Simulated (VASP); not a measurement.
AlV2C:

```xyz
8
Lattice="2.8876 0.0000 0.0000 -1.4438 2.5007 0.0000 0.0000 0.0000 13.1048" Properties=species:S:1:pos:R:3 pbc="T T T"
V     0.0000    1.6672   11.9728
V     1.4438    0.8336    1.1320
V     1.4438    0.8336    5.4204
V     0.0000    1.6672    7.6845
Al    1.4438    0.8336    9.8286
Al    0.0000    1.6672    3.2762
C     0.0000    0.0000    6.5524
C     0.0000    0.0000    0.0000
```

| Property | Result |
| --- | --- |
| Program | VASP 6.6.1 |
| Task | relaxation of cell and atoms |
| Functional | PBEsol |
| Potentials or basis | VASP PAW PBE potentials, release 64 (V_sv, Al, C) |
| Cutoff | 600 eV |
| k mesh | 11 × 11 × 2 |
| Occupations | fermi-dirac, width 0.05 eV |
| Spin | collinear spin, ferromagnetic start |
| Starting moments | [2.0, 2.0, 2.0, 2.0, 0.0, 0.0, 0.0, 0.0] μB |

At the start: pressure -3.6 GPa; volume 11.83 Å³/atom.

Question: How do energy, volume and symmetry change on relaxing?

Answer: Over 5 steps the energy falls by 3.1 meV/atom and the volume is 11.67 Å³/atom (-1.3 %); space group P6_3/mmc (No. 194, to 0.1 Å) before and after; moment 0.00 μB per cell.

The path:
```tsv
step	energy change (eV)	largest force (eV/Å)	pressure (GPa)	volume (Å³)
1	0.0000	0.4469	-3.56	94.63
2	0.0322	0.5465	6.57	91.08
3	-0.0243	0.0780	0.24	93.20
4	-0.0243	0.0705	0.29	93.17
5	-0.0251	0.0091	0.10	93.38
```

Final structure:
```cif
data_structure
_symmetry_space_group_name_H-M 'P 1'
_symmetry_Int_Tables_number 1
_cell_length_a 2.8770
_cell_length_b 2.8770
_cell_length_c 13.0274
_cell_angle_alpha 90.000
_cell_angle_beta 90.000
_cell_angle_gamma 120.000
_cell_volume 93.38
loop_
_atom_site_label
_atom_site_type_symbol
_atom_site_fract_x
_atom_site_fract_y
_atom_site_fract_z
_atom_site_occupancy
V1 V 0.33333 0.66667 0.91452 1
V2 V 0.66667 0.33333 0.08548 1
V3 V 0.66667 0.33333 0.41452 1
V4 V 0.33333 0.66667 0.58548 1
Al1 Al 0.66667 0.33333 0.75000 1
Al2 Al 0.33333 0.66667 0.25000 1
C1 C 0.00000 0.00000 0.50000 1
C2 C 0.00000 0.00000 0.00000 1
```

Caveat: the moments typed at the start vanished in this run; the PAW data sets were made with another functional, which shifts forces and pressure a little.

Cost: the PBEsol cell relaxation behind this (8 atoms in its input) took 9.6 min of wall time on 4 MPI ranks of virtual AMD Turin. The command was `mpirun -np 4 vasp_std > vasp.out`. The host was shared with other jobs, which can slow a run.
